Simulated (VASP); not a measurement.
Set up this calculation in VASP 6.6.1, as the native input.

```
Task                   : single point
Functional             : PBE
Potentials or basis    : VASP PAW PBE potentials, release 64 (Sm_3, H), 4f in core
Cutoff                 : 500 eV
k mesh                 : 6 × 6 × 4
Occupations            : gaussian, width 0.1 eV
Spin                   : no spin polarisation
Dipole correction      : no
Further INCAR settings : ALGO = Normal; EDIFF = 1e-06; NBANDS = 24
```

The structure of SmH3 lies in POSCAR:

```
SmH3
1.0
    5.3154008800      0.0000000000      0.0000000000
   -2.6577004400      4.6032721900      0.0000000000
    0.0000000000      0.0000000000      4.1598212100
Sm H
2 6
Direct
    0.3333333300      0.6666666700      0.7500000000
    0.6666666700      0.3333333300      0.2500000000
    0.1687322600      0.3374645100      0.2500000000
    0.6625354900      0.8312677400      0.2500000000
    0.1687322600      0.8312677400      0.2500000000
    0.8312677400      0.6625354900      0.7500000000
    0.3374645100      0.1687322600      0.7500000000
    0.8312677400      0.1687322600      0.7500000000
```

The cell was generated, and may not be a known phase.

The input as run:

INCAR

```
  PREC = Accurate
  ENCUT = 500
  EDIFF = 1E-6
  ISMEAR = 0
  SIGMA = 0.1
  LREAL = False
  LASPH = True
  NELM = 200
  ALGO = Normal
  ISIF = 2
  LWAVE = False
  LCHARG = False
  GGA = PE
  NBANDS = 24
  GGA_COMPAT = False
  LMAXMIX = 6
```

KPOINTS

```
regular mesh
0
Gamma
  6 6 4
```

Potentials or basis: VASP PAW PBE potentials, release 64 (Sm_3, H), 4f in core.

Launch:

```bash
$ cat potpaw_PBE.64/Sm_3/POTCAR potpaw_PBE.64/H/POTCAR > POTCAR
$ mpirun -np 1 vasp_std > vasp.out
```

Results of the run:

```yaml
Pressure: -12.1 GPa
Largest_force: 0.704 eV/Å
Band_gap_on_the_k_mesh: 0.90 eV
```

Caveat: the cell stands under tension; spin-orbit coupling is left out, which moves the levels of the heavy elements; the 4f electrons are frozen in the core, so they carry no moment and show no levels.

It took 45 s on 1 thread of Intel(R) Xeon(R) Platinum 8259CL CPU @ 2.50GHz (Skylake/Cascade Lake), with other jobs on the host, peak memory 0.22 GiB.
